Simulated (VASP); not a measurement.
# Mg3Mn (Pm-3m) in VASP: notebook

Mg3Mn is run at these levels: PBE; tasks: single point.

Everything below comes from runs of VASP 6.6.1. Logs are shortened: lines on timing, memory, paths and dates and some standing lists are left out, and cuts for length are marked.

### Step 1. The cell of the first run

Symmetry: Pm-3m, No. 221, cubic system. The conventional cell has a = 4.298 Å, b = 4.298 Å, c = 4.298 Å, α = 90.00°, β = 90.00°, γ = 90.00°. Mg (site symmetry 4/mmm) has 8 Mg at 3.04 Å and 4 Mn at 3.04 Å within 4.0 Å. Mn (site symmetry m-3m) has 12 Mg at 3.04 Å within 4.0 Å.

### Step 2. Single point, PBE, collinear spin, ferromagnetic start

The input, INCAR:

```
PREC     = Accurate       # precision mode
ENCUT    = 600            # plane-wave cutoff, eV
EDIFF    = 1E-6           # SCF threshold, eV
ISMEAR   = 1              # smearing method
SIGMA    = 0.1            # smearing width, eV
LREAL    = False          # projectors in reciprocal space
LASPH    = True           # aspherical terms in the spheres
NELM     = 200            # most SCF steps
ALGO     = Normal         # electronic algorithm
ISIF     = 2              # what is computed and relaxed
LWAVE    = False          # write WAVECAR
LCHARG   = True           # write CHGCAR
ISPIN    = 2              # spin polarisation
MAGMOM   = 0 0 0 5.2      # initial moments
LORBIT   = 11             # projections on sites
LMAXMIX  = 4              # l up to which the mixer works
GGA      = PE             # functional
LELF     = True           # ELF
LVHAR    = True         
NBANDS   = 22             # bands
GGA_COMPAT= False
```

The input, KPOINTS:

```
regular mesh
0
Gamma
  5 5 5
```

The input, POSCAR:

```
Mg3Mn
1.0
    4.2975710000      0.0000000000      0.0000000000
    0.0000000000      4.2975710000      0.0000000000
    0.0000000000      0.0000000000      4.2975710000
Mg Mn
3 1
Direct
    0.5000000000      0.5000000000      0.0000000000
    0.5000000000      0.0000000000      0.5000000000
    0.0000000000      0.5000000000      0.5000000000
    0.0000000000      0.0000000000      0.0000000000
```

Potentials or basis: VASP PAW PBE potentials, release 64 (Mg, Mn_pv).

Started as:

```sh
$ cat potpaw_PBE.64/Mg/POTCAR potpaw_PBE.64/Mn_pv/POTCAR > POTCAR
$ mpirun -np 1 vasp_std > vasp.out
```

OUTCAR:

```text
PREC = Accurate
   ENCUT = 600
   EDIFF = 1E-6
   ISMEAR = 1
   LREAL = False
   LASPH = True
   NELM = 200
   ISIF = 2
   ISPIN = 2
   LORBIT = 11
   GGA = PE

 ion  position               nearest neighbor table
   1  0.500  0.500  0.000-   2 3.04   3 3.04   4 3.04   2 3.04   3 3.04   2 3.04   4 3.04   2 3.04
                             3 3.04   4 3.04   3 3.04   4 3.04
   2  0.500  0.000  0.500-   1 3.04   3 3.04   4 3.04   1 3.04   4 3.04   1 3.04   3 3.04   1 3.04
                             3 3.04   4 3.04   4 3.04   3 3.04
   3  0.000  0.500  0.500-   1 3.04   2 3.04   4 3.04   1 3.04   4 3.04   2 3.04   4 3.04   4 3.04
                             1 3.04   2 3.04   1 3.04   2 3.04
   4  0.000  0.000  0.000-   1 3.04   2 3.04   3 3.04   2 3.04   3 3.04   1 3.04   3 3.04   3 3.04
                             1 3.04   2 3.04   2 3.04   1 3.04

  LATTYP: Found a simple cubic cell.
 ALAT       =     4.2975710000

  Lattice vectors:

 A1 = (   4.2975710000,   0.0000000000,   0.0000000000)
 A2 = (   0.0000000000,   4.2975710000,   0.0000000000)
 A3 = (   0.0000000000,   0.0000000000,   4.2975710000)

Analysis of symmetry for initial positions (statically):
=====================================================================
 Subroutine PRICEL returns:
 Original cell was already a primitive cell.

 Routine SETGRP: Setting up the symmetry group for a
 simple cubic supercell.

 Subroutine GETGRP returns: Found 48 space group operations
 (whereof 48 operations were pure point group operations)
 out of a pool of 48 trial point group operations.

The static configuration has the point symmetry O_h .

Analysis of symmetry for dynamics (positions and initial velocities):
=====================================================================
 Subroutine PRICEL returns:
 Original cell was already a primitive cell.

 Routine SETGRP: Setting up the symmetry group for a
 simple cubic supercell.

 Subroutine GETGRP returns: Found 48 space group operations
 (whereof 48 operations were pure point group operations)
 out of a pool of 48 trial point group operations.

The dynamic configuration has the point symmetry O_h .

Analysis of structural, dynamic, and magnetic symmetry:
=====================================================================
 Subroutine PRICEL returns:
 Original cell was already a primitive cell.
[... 121 lines left out ...]
   LORBIT       =     11    0 simple, 1 ext, 2 COOP (PROOUT), +10 PAW based schemes
   GGA     = PE    functional components
   LHFCALC =     F    Hartree Fock is set to
   AEXX    =    0.0000 exact exchange contribution
   IVDW    =     0    specifies the selected vdW correction
   LEPSILON=     F    determine dielectric tensor
   LRPA    =     F    only Hartree local field effects (RPA)
 spin polarized calculation
 Methfessel and Paxton  Order N= 1 SIGMA  =   0.10
  energy-cutoff  :      600.00
  volume of cell :       79.37
 maximum number of plane-waves:      2664
 NGX is ok and might be reduce to    36

 number of electron      18.9999999 magnetization       3.7342954

 Free energy of the ion-electron system (eV)
  ---------------------------------------------------
  ext. energy  EPLUGINS =         0.00000000
  ---------------------------------------------------
  free energy    TOTEN  =       -12.80081052 eV

  energy without entropy =      -12.80107265  energy(sigma->0) =      -12.80089790

 E-fermi :   3.6718     XC(G=0):  -9.3513

 val. band max:        3.6227635201   @ k =   0.4000   0.0000   0.0000
 cond. band min:       3.6868260915   @ k =   0.4000   0.4000   0.2000
 fundamental gap:      0.0640625714
 Fermi energy:         3.6717898992

 spin component 1

 k-point     1 :       0.0000    0.0000    0.0000
  band No.  band energies     occupation
      1     -46.2566      1.00000
      2     -46.2566      1.00000
      3     -46.2566      1.00000
      4      -3.5739      1.00000
      5       0.7634      1.00000
      6       0.7634      1.00000
[... 229 lines left out ...]
     20      15.0150      0.00000
     21      15.8317      0.00000
 Fermi energy:         3.6717898992

 spin component 2

 k-point     1 :       0.0000    0.0000    0.0000
  band No.  band energies     occupation
      1     -42.4262      1.00000
      2     -42.4262      1.00000
      3     -42.4262      1.00000
      4      -3.4530      1.00000
      5       2.9860      1.00000
      6       2.9860      1.00000
[... 229 lines left out ...]
     20      14.7575      0.00000
     21      15.9195      0.00000
 [bands above 21 left out]

------------------------ aborting loop because EDIFF is reached ----------------------------------------

  FORCE on cell =-STRESS in cart. coord.  units (eV):
  Direction    XX          YY          ZZ          XY          YZ          ZX
  --------------------------------------------------------------------------------------
  -------------------------------------------------------------------------------------
  Total       -0.0105556     -0.0105556     -0.0105556     -0.0000000     -0.0000000     -0.0000000
  in kB       -0.2130702     -0.2130702     -0.2130702     -0.0000000     -0.0000000     -0.0000000
  external PRESSURE =      -0.2130702 kB  Pullay stress =       0.0000000 kB

 VOLUME and BASIS-vectors are now :
 -----------------------------------------------------------------------------
  energy-cutoff  :      600.00
  volume of cell :       79.37
      direct lattice vectors                 reciprocal lattice vectors
     4.297571000  0.000000000  0.000000000     0.232689582  0.000000000  0.000000000
     0.000000000  4.297571000  0.000000000     0.000000000  0.232689582  0.000000000
     0.000000000  0.000000000  4.297571000     0.000000000  0.000000000  0.232689582

 POSITION                                       TOTAL-FORCE (eV/Angst)
 -----------------------------------------------------------------------------------
      2.14879      2.14879      0.00000         0.000000      0.000000      0.000000
      2.14879      0.00000      2.14879         0.000000      0.000000      0.000000
      0.00000      2.14879      2.14879         0.000000      0.000000      0.000000
      0.00000      0.00000      0.00000         0.000000      0.000000      0.000000
 -----------------------------------------------------------------------------------
    total drift:                                0.000000     -0.000000     -0.000000

  FREE ENERGIE OF THE ION-ELECTRON SYSTEM (eV)
  ---------------------------------------------------
  free  energy   TOTEN  =       -12.8008105240 eV

  energy  without entropy=      -12.8010726533  energy(sigma->0) =      -12.80089790

 total charge

# of ion       s       p       d       tot
------------------------------------------
    1        0.212   0.145   0.016   0.373
    2        0.212   0.145   0.016   0.373
    3        0.212   0.145   0.016   0.373
    4        0.306   6.150   4.957  11.413
--------------------------------------------------
tot          0.941   6.585   5.006  12.532

 magnetization (x)

# of ion       s       p       d       tot
------------------------------------------
    1       -0.015  -0.008   0.000  -0.023
    2       -0.015  -0.008   0.000  -0.023
    3       -0.015  -0.008   0.000  -0.023
    4        0.071   0.028   3.590   3.689
--------------------------------------------------
tot          0.025   0.005   3.592   3.621
```

OSZICAR:

```text
N       E                     dE             d eps       ncg     rms          rms(c)
DAV:   1     0.927765830887E+02    0.92777E+02   -0.10097E+04   992   0.825E+02
DAV:   2    -0.104483760230E+02   -0.10322E+03   -0.97547E+02   916   0.202E+02
DAV:   3    -0.135613254176E+02   -0.31129E+01   -0.30875E+01  1086   0.392E+01
DAV:   4    -0.135980488906E+02   -0.36723E-01   -0.36718E-01   976   0.413E+00
DAV:   5    -0.135989163999E+02   -0.86751E-03   -0.86750E-03  1054   0.655E-01    0.119E+01
DAV:   6    -0.153812493486E+02   -0.17823E+01   -0.12154E+01   988   0.331E+01    0.223E+01
DAV:   7    -0.127215205223E+02    0.26597E+01   -0.88014E+00  1012   0.286E+01    0.631E+00
DAV:   8    -0.127953750571E+02   -0.73855E-01   -0.43531E-01   982   0.490E+00    0.278E+00
DAV:   9    -0.128046084197E+02   -0.92334E-02   -0.11360E-01   952   0.223E+00    0.123E+00
DAV:  10    -0.127995091679E+02    0.50993E-02   -0.29370E-02  1006   0.122E+00    0.554E-01
DAV:  11    -0.128007387271E+02   -0.12296E-02   -0.49913E-03   928   0.406E-01    0.227E-01
DAV:  12    -0.128008040412E+02   -0.65314E-04   -0.94297E-04   982   0.282E-01    0.434E-02
DAV:  13    -0.128008116329E+02   -0.75918E-05   -0.57502E-05   970   0.553E-02    0.219E-02
DAV:  14    -0.128008099032E+02    0.17298E-05   -0.52912E-06  1012   0.172E-02    0.967E-03
DAV:  15    -0.128008105240E+02   -0.62080E-06   -0.18686E-06   922   0.899E-03
   1 F= -.12800811E+02 E0= -.12800898E+02  d E =0.262129E-03  mag=     3.7347
```

stdout:

```text
POSCAR found type information on POSCAR MgMn
 POSCAR found :  2 types and       4 ions
 scaLAPACK will be used
 LDA part: xc-table for (Slater+PW92), standard interpolation
 POSCAR, INCAR and KPOINTS ok, starting setup
 FFT: planning ... GRIDC
 FFT: planning ... GRID_SOFT
 FFT: planning ... GRID
 WAVECAR not read
 entering main loop
```

Run time: 83 s. Hardware: 1 thread of Intel Xeon (Emerald Rapids), shared host; peak memory 0.24 GiB.

What came out:

```yaml
Free_energy: -12.8008 eV
Pressure: 0.0 GPa
Net_moment: 3.73 μB per cell
Site_moments: Mg -0.02; Mn +3.69 μB
Valence_electrons_inside_the_program's_atomic_spheres: Mg 0.37; Mn 11.41
```

(Part 1 of 2 ends here.)
